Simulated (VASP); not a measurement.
# Ga3Sb (P1) in VASP: further runs

The runs below take Ga3Sb through equation of state, with PBE.

Program: VASP 6.6.1. These are calculated values, not measurements. Logs are shortened: lines on timing, memory, paths and dates and some standing lists are left out, and cuts for length are marked.

**1. The cell of the first run**

The typed cell holds 8 atoms: a = 4.067 Å, b = 5.069 Å, c = 8.621 Å, α = 90.89°, β = 91.63°, γ = 93.30°.

**2. Equation of state, PBE, 22.16 Å³/atom (22.16 Å³/atom)**

File INCAR:

```
  PREC = Accurate
  ENCUT = 520
  EDIFF = 1E-6
  ISMEAR = 0
  SIGMA = 0.1
  LREAL = False
  LASPH = True
  NELM = 100
  ALGO = Normal
  ISIF = 4
  LWAVE = False
  LCHARG = False
  GGA = PE
  IBRION = 2
  NSW = 30
  EDIFFG = -0.02
  KPAR = 8
```

File KPOINTS:

```
regular mesh
0
Gamma
  8 6 4
```

File POSCAR:

```
Ga3Sb
1.0
    4.0665790000      0.0000000000      0.0000000000
   -0.2914360000      5.0602630000      0.0000000000
   -0.2450110000     -0.1486870000      8.6166280000
Ga Sb
6 2
Direct
    0.0212400000      0.5102420000      0.2541380000
    0.0235190000      0.5118890000      0.7530760000
    0.4988770000      0.4855990000      0.0067220000
    0.5001400000      0.4861140000      0.5057890000
    0.0000490000      0.9116550000      0.0025900000
    0.0007100000      0.9141410000      0.5029940000
    0.5104840000      0.0573090000      0.2527900000
    0.5123140000      0.0602690000      0.7532670000
```

Potentials or basis: VASP PAW PBE potentials, release 64 (Ga_d, Sb).

Started as:

```console
> cat potpaw_PBE.64/Ga_d/POTCAR potpaw_PBE.64/Sb/POTCAR > POTCAR
> mpirun -np 8 vasp_std > vasp.out
```

OUTCAR:

```text
PREC = Accurate
   ENCUT = 520
   EDIFF = 1E-6
   ISMEAR = 0
   LREAL = False
   LASPH = True
   NELM = 100
   ISIF = 4
   GGA = PE
   IBRION = 2
   NSW = 30
   EDIFFG = -0.02

 ion  position               nearest neighbor table
   1  0.021  0.510  0.254-   4 2.88   7 3.01   7 3.12   7 3.32
   2  0.024  0.512  0.753-   3 2.89   8 3.00   8 3.12   8 3.32
   3  0.499  0.486  0.007-   5 2.88   2 2.89   8 3.05   7 3.06
   4  0.500  0.486  0.506-   1 2.88   6 2.89   7 3.06   8 3.06
   5  0.000  0.912  0.003-   3 2.88   7 3.00   8 3.02   7 3.09   8 3.11
   6  0.001  0.914  0.503-   4 2.89   8 3.01   7 3.02   8 3.08   7 3.10
   7  0.510  0.057  0.253-   5 3.00   1 3.01   6 3.02   4 3.06   3 3.06   5 3.09   6 3.10   1 3.12
                             1 3.32
   8  0.512  0.060  0.753-   2 3.00   6 3.01   5 3.02   3 3.05   4 3.06   6 3.08   5 3.11   2 3.12
                             2 3.32

  LATTYP: Found a triclinic cell.
 ALAT       =     4.0665790000
 B/A-ratio  =     1.6422194328
 C/A-ratio  =     2.1200603614
 COS(alpha) =     0.0054774374
 COS(beta)  =     0.0284189575
 COS(gamma) =     0.6525718267

  Lattice vectors:

 A1 = (   4.0665790000,   0.0000000000,   0.0000000000)
 A2 = (   4.3580150000,  -5.0602630000,   0.0000000000)
 A3 = (   0.2450110000,   0.1486870000,  -8.6166280000)

Analysis of symmetry for initial positions (statically):
=====================================================================
 Subroutine PRICEL returns:
 Original cell was already a primitive cell.

 Routine SETGRP: Setting up the symmetry group for a
 triclinic supercell.

 Subroutine GETGRP returns: Found  1 space group operations
 (whereof  1 operations were pure point group operations)
 out of a pool of  2 trial point group operations.

The static configuration has the point symmetry C_1 .

Analysis of symmetry for dynamics (positions and initial velocities):
=====================================================================
 Subroutine PRICEL returns:
 Original cell was already a primitive cell.

 Routine SETGRP: Setting up the symmetry group for a
 triclinic supercell.

 Subroutine GETGRP returns: Found  1 space group operations
 (whereof  1 operations were pure point group operations)
 out of a pool of  2 trial point group operations.

The dynamic configuration has the point symmetry C_1 .

 Subroutine INISYM returns: Found  1 space group operations
 (whereof  1 operations are pure point group operations),
 and found     1 'primitive' translations

----------------------------------------------------------------------------------------

                                     Primitive cell

  volume of cell :     177.3126

  direct lattice vectors                    reciprocal lattice vectors
     4.066579000  0.000000000  0.000000000     0.245906940  0.014162532  0.007236670
    -0.291436000  5.060263000  0.000000000     0.000000000  0.197618187  0.003410064
    -0.245011000 -0.148687000  8.616628000     0.000000000  0.000000000  0.116054679

  length of vectors
     4.066579000  5.068648397  8.621392945     0.246420718  0.197647607  0.116054679

  position of ions in fractional coordinates (direct lattice)
     0.021240000  0.510242000  0.254138000
     0.023519000  0.511889000  0.753076000
     0.498877000  0.485599000  0.006722000
     0.500140000  0.486114000  0.505789000
     0.000049000  0.911655000  0.002590000
     0.000710000  0.914141000  0.502994000
     0.510484000  0.057309000  0.252790000
     0.512314000  0.060269000  0.753267000

  ion indices of the primitive-cell ions
   primitive index   ion index
                 1           1
                 2           2
                 3           3
                 4           4
                 5           5
                 6           6
                 7           7
                 8           8

----------------------------------------------------------------------------------------

 KPOINTS: regular mesh

Automatic generation of k-mesh.
 Grid dimensions read from file:
 generate k-points for:    8    6    4

 Generating k-lattice:

  Cartesian coordinates                     Fractional coordinates (reciprocal lattice)
     0.030738368  0.001770316  0.000904584     0.125000000  0.000000000 -0.000000000
     0.000000000  0.032936365  0.000568344     0.000000000  0.166666667  0.000000000
     0.000000000  0.000000000  0.029013670     0.000000000  0.000000000  0.250000000

  Length of vectors
     0.030802590  0.032941268  0.029013670

  Shift w.r.t. Gamma in fractional coordinates (k-lattice)
     0.000000000  0.000000000  0.000000000

 Subroutine IBZKPT returns following result:
 ===========================================

 Found    100 irreducible k-points:

 Following reciprocal coordinates:
            Coordinates               Weight
  0.000000  0.000000  0.000000      1.000000
  0.125000 -0.000000 -0.000000      2.000000
  0.250000 -0.000000 -0.000000      2.000000
  0.375000  0.000000 -0.000000      2.000000
  0.500000 -0.000000 -0.000000      1.000000
  0.000000  0.166667  0.000000      2.000000
[... 16 lines left out ...]
  0.125000  0.500000  0.000000      2.000000
  0.250000  0.500000 -0.000000      2.000000
 [... further k-points ...]
   k-points           NKPTS =    100   k-points in BZ     NKDIM =    100   number of bands    NBANDS=     52
   number of dos      NEDOS =    301   number of ions     NIONS =      8
   total plane-waves  NPLWV =  76800
   dimension x,y,z NGX =    30 NGY =   40 NGZ =   64
   dimension x,y,z NGXF=    60 NGYF=   80 NGZF=  128
   ions per type =               6   2
   NGX,Y,Z   is equivalent  to a cutoff of  12.26, 13.12, 12.34 a.u.
   NGXF,Y,Z  is equivalent  to a cutoff of  24.53, 26.24, 24.68 a.u.
 SYSTEM =  unknown system
   PREC   = accura    normal or accurate (medium, high low for compatibility)
   ISTART =      0    job   : 0-new  1-cont  2-samecut
   ICHARG =      2    charge: 1-file 2-atom 10-const
   ISPIN  =      1    spin polarized calculation?
   LNONCOLLINEAR =      F non collinear calculations
   LSORBIT =      F    spin-orbit coupling
   LASPH  =      T    aspherical Exc in radial PAW
   ENCUT  =  520.0 eV  38.22 Ry    6.18 a.u.   7.56  9.42 16.03*2*pi/ulx,y,z
   NELM   =    100;   NELMIN=  2; NELMDL= -5     # of ELM steps
   EDIFF  = 0.1E-05   stopping-criterion for ELM
   LREAL  =      F    real-space projection
   EDIFFG = -.2E-01   stopping-criterion for IOM
   NSW    =     30    number of steps for IOM
   IBRION =      2    ionic relax: 0-MD 1-quasi-New 2-CG
   NFREE  =      1    steps in history (QN), initial steepest desc. (CG)
   ISIF   =      4    stress and relaxation
   ISYM   =      2    0-nonsym 1-usesym 2-fastsym
   POTIM  = 0.5000    time-step for ionic-motion
   TEBEG  =    0.0;   TEEND  =   0.0 temperature during run
   PSTRESS=    0.0 pullay stress
   NELECT =      88.0000    total number of electrons
   NUPDOWN=      -1.0000    fix difference up-down
   EMIN   =  10.00;   EMAX   =-10.00  energy-range for DOS
   EFERMI =   0.00;   METHOD = LEGACY
   ISMEAR =     0;   SIGMA  =   0.10  broadening in eV -4-tet -1-fermi 0-gaus
   EFERMI_NEDOS =   21; number of points for ismear=-14 and -15
   IALGO  =     38    algorithm
   IMIX   =      4    mixing-type and parameters
     AMIX     =   0.40;   BMIX     =  1.00
     AMIX_MAG =   1.60;   BMIX_MAG =  1.00
  volume/ion in A,a.u.               =      22.16       149.57
  Fermi-wavevector in a.u.,A,eV,Ry     =   1.296152  2.449372 22.857914  1.680009
  Thomas-Fermi vector in A             =   2.427626
   LORBIT       =      0    0 simple, 1 ext, 2 COOP (PROOUT), +10 PAW based schemes
   GGA     = PE    functional components
   LHFCALC =     F    Hartree Fock is set to
   AEXX    =    0.0000 exact exchange contribution
   IVDW    =     0    specifies the selected vdW correction
   LEPSILON=     F    determine dielectric tensor
   LRPA    =     F    only Hartree local field effects (RPA)
 conjugate gradient relaxation of ions
 non-spin polarized calculation
 Gauss-broadening in eV      SIGMA  =   0.10
  energy-cutoff  :      520.00
  volume of cell :      177.31
 maximum number of plane-waves:      4801
   NGX = 15   NGY = 19   NGZ = 33

--------------------------------------- Ionic step        1  -------------------------------------------

 number of electron      88.0000032 magnetization

 Free energy of the ion-electron system (eV)
  ---------------------------------------------------
  ext. energy  EPLUGINS =         0.00000000
  ---------------------------------------------------
  free energy    TOTEN  =       -25.19612437 eV

  energy without entropy =      -25.17670647  energy(sigma->0) =      -25.18641542

------------------------ aborting loop because EDIFF is reached ----------------------------------------

  FORCE on cell =-STRESS in cart. coord.  units (eV):
  Direction    XX          YY          ZZ          XY          YZ          ZX
  --------------------------------------------------------------------------------------
  -------------------------------------------------------------------------------------
  Total        0.5890247      0.2078651     -0.2923923      0.1770336      0.1520933      0.3711274
  in kB        5.3223622      1.8782459     -2.6420242      1.5996563      1.3742983      3.3534663
  external PRESSURE =       1.5195279 kB  Pullay stress =       0.0000000 kB
[... 107 lines left out ...]
  FREE ENERGIE OF THE ION-ELECTRON SYSTEM (eV)
  ---------------------------------------------------
  free  energy   TOTEN  =       -25.2120137990 eV

  energy  without entropy=      -25.1945166970  energy(sigma->0) =      -25.20326525

[... ionic steps 4 to 24 ...]

--------------------------------------- Ionic step       25  -------------------------------------------

 number of electron      87.9999916 magnetization

------------------------ aborting loop because EDIFF is reached ----------------------------------------
[... 79 lines left out ...]
--------------------------------------- Ionic step       27  -------------------------------------------

 number of electron      87.9999917 magnetization

 Free energy of the ion-electron system (eV)
  ---------------------------------------------------
  ext. energy  EPLUGINS =         0.00000000
  ---------------------------------------------------
  free energy    TOTEN  =       -25.26304977 eV

  energy without entropy =      -25.24914151  energy(sigma->0) =      -25.25609564

 E-fermi :   5.9186     XC(G=0): -10.4551

 val. band max:        5.9146435895   @ k =  -0.2500   0.1667   0.5000
 cond. band min:       5.9190475891   @ k =   0.2500   0.5000  -0.0000
 fundamental gap:      0.0044039996
 Fermi energy:         5.9186468941

 k-point     1 :       0.0000    0.0000    0.0000
  band No.  band energies     occupation
      1      -9.0639      2.00000
      2      -9.0547      2.00000
      3      -9.0386      2.00000
      4      -9.0380      2.00000
      5      -9.0229      2.00000
      6      -8.9940      2.00000
[... 1309 lines left out ...]
     51      10.0203      0.00000
     52      10.1460      0.00000

 [... further k-points ...]

------------------------ aborting loop because EDIFF is reached ----------------------------------------

  FORCE on cell =-STRESS in cart. coord.  units (eV):
  Direction    XX          YY          ZZ          XY          YZ          ZX
  --------------------------------------------------------------------------------------
  -------------------------------------------------------------------------------------
  Total       -0.0841294     -0.0328207     -0.0803766     -0.0345520     -0.0018003      0.0096732
  in kB       -0.7601841     -0.2965643     -0.7262745     -0.3122078     -0.0162672      0.0874062
  external PRESSURE =      -0.5943410 kB  Pullay stress =       0.0000000 kB
[... 23 lines left out ...]
  FREE ENERGIE OF THE ION-ELECTRON SYSTEM (eV)
  ---------------------------------------------------
  free  energy   TOTEN  =       -25.2630497683 eV

  energy  without entropy=      -25.2491415055  energy(sigma->0) =      -25.25609564

 reached required accuracy - stopping structural energy minimisation
```

It took 27 min on 8 MPI ranks of Intel Xeon 6975P-C (Granite Rapids), shared host; peak memory 0.8 GiB.

Results:

```yaml
Free_energy: -25.2630 eV
Pressure: -0.1 GPa
Largest_force: 0.019 eV/Å
Band_gap_on_the_k_mesh: zero (bands 44 and 45 overlap by 2.17 eV)
```

Caveat: spin-orbit coupling is left out, which moves the levels of the heavy elements.

**3. Equation of state, PBE, 22.83 Å³/atom (22.83 Å³/atom)**

INCAR is that of step 2.

KPOINTS is that of step 2.

Changes to POSCAR since step 2:

```diff
@@ -2,5 +2,5 @@
 1.0
-    4.0665790000      0.0000000000      0.0000000000
-   -0.2914360000      5.0602630000      0.0000000000
-   -0.2450110000     -0.1486870000      8.6166280000
+    4.1068447771      0.0000000000      0.0000000000
+   -0.2943216926      5.1103678724      0.0000000000
+   -0.2474370093     -0.1501592443      8.7019466972
 Ga Sb
```

Potentials or basis: VASP PAW PBE potentials, release 64 (Ga_d, Sb).

Started as:

```console
> cat potpaw_PBE.64/Ga_d/POTCAR potpaw_PBE.64/Sb/POTCAR > POTCAR
> mpirun -np 8 vasp_std > vasp.out
```

Run time: 20 min. Hardware: 8 MPI ranks of Intel Xeon 6975P-C (Granite Rapids), shared host; peak memory 0.82 GiB.

The run converged. Its results:

```yaml
Free_energy: -25.2376 eV
Pressure: -1.1 GPa
Largest_force: 0.017 eV/Å
Band_gap_on_the_k_mesh: zero (bands 44 and 45 overlap by 2.18 eV)
```

Caveat: spin-orbit coupling is left out, which moves the levels of the heavy elements.

**4. Equation of state, PBE, 23.49 Å³/atom (23.49 Å³/atom)**

INCAR is that of step 3.

KPOINTS is that of step 3.

Changes to POSCAR since step 3:

```diff
@@ -2,5 +2,5 @@
 1.0
-    4.1068447771      0.0000000000      0.0000000000
-   -0.2943216926      5.1103678724      0.0000000000
-   -0.2474370093     -0.1501592443      8.7019466972
+    4.1463360918      0.0000000000      0.0000000000
+   -0.2971518825      5.1595090396      0.0000000000
+   -0.2498163572     -0.1516031717      8.7856243948
 Ga Sb
```

Started as:

```console
> cat potpaw_PBE.64/Ga_d/POTCAR potpaw_PBE.64/Sb/POTCAR > POTCAR
> mpirun -np 8 vasp_std > vasp.out
```

It took 21 min on 8 MPI ranks of Intel Xeon 6975P-C (Granite Rapids), shared host; peak memory 0.86 GiB.

It converged, with:

```yaml
Free_energy: -25.1824 eV
Pressure: -2.1 GPa
Largest_force: 0.018 eV/Å
Band_gap_on_the_k_mesh: zero (bands 44 and 45 overlap by 2.09 eV)
```

Caveat: spin-orbit coupling is left out, which moves the levels of the heavy elements.
